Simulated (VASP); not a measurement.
**BrO2 (fluorite type): single point with PBE**

The system is BrO2 (fluorite type).

```
CELL_PARAMETERS angstrom
0.00000 2.67987 2.67987
2.67987 0.00000 2.67987
2.67987 2.67987 0.00000
ATOMIC_POSITIONS crystal
Br 0.00000 0.00000 0.00000
O 0.25000 0.25000 0.25000
O 0.75000 0.75000 0.75000
```

```yaml
Program: VASP 6.6.1
Task: single point
Functional: PBE
Potentials_or_basis: VASP PAW PBE potentials, release 64 (Br, O)
Cutoff: 600 eV
k_mesh: 12 × 12 × 12
Occupations: fermi-dirac, width 0.0612256 eV
Spin: no spin polarisation
Dipole_correction: no
Further_INCAR_settings: ALGO = Normal; EDIFF = 1e-06; NBANDS = 16
```

The pressure is -4.2 GPa and the band gap on the k mesh is zero (an odd number of electrons rules out a gap without spin polarisation).

Levels at points of the mesh, in eV from the Fermi level:
```csv
k point,band 8,band 9,band 10,band 11,band 12,band 13
"(0.00, 0.00, 0.00)",-3.98,-3.98,-0.12,-0.12,-0.12,8.91
"(0.50, 0.00, 0.00)",-3.21,-1.56,0.91,0.91,1.01,10.60
"(0.50, 0.50, 0.00)",-1.58,-1.58,-1.15,1.64,1.64,7.95
```

It took 28 s on 1 thread of Intel(R) Xeon(R) Processor (Emerald Rapids) (shared host), peak memory 0.2 GiB.

Caveat: the cell stands under tension; an odd number of electrons without spin polarisation forces a metal; a magnetic or distorted state may lie lower.
